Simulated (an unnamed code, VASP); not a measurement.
Ca in VASP and in the unnamed code

```xyz
1
Lattice="0.0000 2.7066 2.7066 2.7066 0.0000 2.7066 2.7066 2.7066 0.0000" Properties=species:S:1:pos:R:3 pbc="T T T"
Ca    0.0000    0.0000    0.0000
```

Alike in both runs: task single point; functional LDA; k mesh 17 × 17 × 17; occupations fermi-dirac, width 0.1 eV; no spin polarisation.

```csv
,VASP,unnamed code
version,VASP 6.6.1,unnamed code
potentials or method,"VASP PAW LDA potentials, release 64 (Ca_sv), cutoff 520 eV","plane waves (420 eV) with PAW, scalar-relativistic"
valence electrons in the cell,10,10
```

|  | VASP | unnamed code | unnamed code less VASP |
| --- | --- | --- | --- |
| pressure (GPa) | -0.7 | -0.7 | -0.01 |

LDA's correlation is that of Perdew and Zunger in VASP and of Perdew and Wang (1992) in the unnamed code.
